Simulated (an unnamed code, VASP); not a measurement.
**InSb in VASP and in the unnamed code**

File INCAR:

```
PREC = Accurate
ENCUT = 520
EDIFF = 1E-6
ISMEAR = 0
SIGMA = 0.15
LREAL = F
LASPH = T
NELM = 60
ALGO = Normal
ISIF = 2
LWAVE = F
LCHARG = F
GGA = PS
NBANDS = 16
```

Contents of KPOINTS:

```
regular mesh
0
Gamma
  14 14 14
```

Contents of POSCAR:

```
InSb
1.0
    0.0000000000      3.2907545485      2.7431729916
    3.2907545485      0.0000000000      2.7431729916
    3.2907545485      3.2907545485      0.0000000000
In Sb
1 1
Direct
    0.0000000000      0.0000000000      0.0000000000
    0.5000000000      0.5000000000      0.5000000000
```

Input for the unnamed code:

```yaml
crystal:
  lattice:
    - [0.0, 3.2907545485, 2.7431729916]
    - [3.2907545485, 0.0, 2.7431729916]
    - [3.2907545485, 3.2907545485, 0.0]
  atoms:
    - { symbol: In, position: [0.0, 0.0, 0.0] }
    - { symbol: Sb, position: [0.5, 0.5, 0.5] }
basis:
  ecutwfc: 420
kpoints:
  mp_grid: { grid: [14, 14, 14] }
hamiltonian:
  xc: pbesol
  pseudopotentials: { kind: paw, paw: { folder: soft_1 } }
scf:
  occupations: { method: gaussian, width: 0.15 }
output:
  forces: true
  stress: true
  eigenvalues: true
  write_density: true
  write_potential: true
  elf: true
  volumetric_format: npy
```

Alike in both runs: task single point; functional PBEsol; k mesh 14 × 14 × 14; occupations gaussian, width 0.15 eV; no spin polarisation.

|  | VASP | unnamed code |
| --- | --- | --- |
| version | VASP 6.6.1 | unnamed code |
| potentials or method | VASP PAW PBE potentials, release 64 (In_d, Sb) | scalar-relativistic, plane waves, PAW |
| plane-wave cutoff (eV) | 520 | 420 |
| valence electrons in the cell | 18 | 28 |

The unnamed code gave:

```
gap on the k mesh at the Fermi level (eV)                     : none
pressure (GPa)                                                : 0.2
traceless stress, the component that is largest in VASP (GPa) : 12.02
```

Task: Which values does VASP return?

Result: gap on the k mesh at the Fermi level (eV): none; pressure (GPa): 0.2; traceless stress, the component that is largest in VASP (GPa): 12.01.

VASP's potentials were made for PBE, not for PBEsol, and the unnamed code warns of the same on its side. A gap of «none» marks a metal or a gap that the smearing closes. VASP's potentials hold 18 valence electrons a cell and the unnamed code's 28, so a difference there can come from the potentials and not from the codes.

Neither program's run includes spin-orbit coupling.

Cost of the runs:

|  | VASP | unnamed code |
| --- | --- | --- |
| wall time | not given | 30 s |
| run on | 1 core | 1 thread |
| processor | Intel Xeon 8259CL | Arm Neoverse N1 |
| launch command | `mpirun -np 1 vasp_std > vasp.out` | `dft run input.yaml --threads 1 --pin off --max-ram 2048MiB --backend cpu --events-out ev --progress --plain --runs-dir out` |

Each time is that of a single run on a host shared with other jobs, which can slow it. A run may also have computed things that aren't shown. The unnamed code was a development build. These times show the scale of the cost.
